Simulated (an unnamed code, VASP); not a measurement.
**One calculation of BaNaF, two programs**

```
Na Ba F
1.0
     4.42714    0.00000    0.00000
    -2.21357    3.83401    0.00000
     0.00000    0.00000    4.36968
Na Ba F
1 1 1
Cartesian
  0.0000 0.0000 0.0000
  0.0000 2.5560 2.1848
  2.2136 1.2780 2.1848
```

Change from the starting cell: species swapped into the HoCuSi type (P-6m2, No. 187).

Alike in both runs: task relaxation of cell and atoms; functional PBE; k mesh 6 × 6 × 4; occupations gaussian, width 0.1 eV; no spin polarisation.

|  | VASP | unnamed code |
| --- | --- | --- |
| version | VASP 6.6.1 | unnamed code |
| potentials or method | VASP PAW PBE potentials, release 64 (Na_pv, Ba_sv, F), cutoff 600 eV | scalar-relativistic, plane waves, PAW |
| valence electrons in the cell | 24 | 26 |

|  | VASP | unnamed code | unnamed code less VASP |
| --- | --- | --- | --- |
| gap on the k mesh at the Fermi level, each at its own relaxed structure (eV) | none | none | - |
| relaxed volume (Å³/atom) | 34.14 | 38.29 | +4.155 |
| relaxed cell length with the largest relative difference (Å) | 5.798 | 6.722 | +0.9240 |

A gap of «none» marks a metal or a gap that the smearing closes. One of these differences is far larger than is usual between the two programs; its cause wasn't traced. VASP's potentials hold 24 valence electrons a cell and the unnamed code's 26, so a difference there can come from the potentials and not from the codes.

Spin-orbit coupling is off throughout. Noted on VASP's run: the volume moved by over 15 %.

Time and hardware:

- unnamed code: 95 s of wall time on 1 thread of an Intel Xeon Platinum 8259CL (Skylake/Cascade Lake), started by `dft run input.yaml --threads 1 --pin off --max-ram 2560MiB --backend cpu --events-out ev --progress --plain --runs-dir out`.

Each time is that of a single run on a host shared with other jobs, which can slow it. The unnamed code's time covers its whole relaxation, of 17 steps. The unnamed code was a development build.
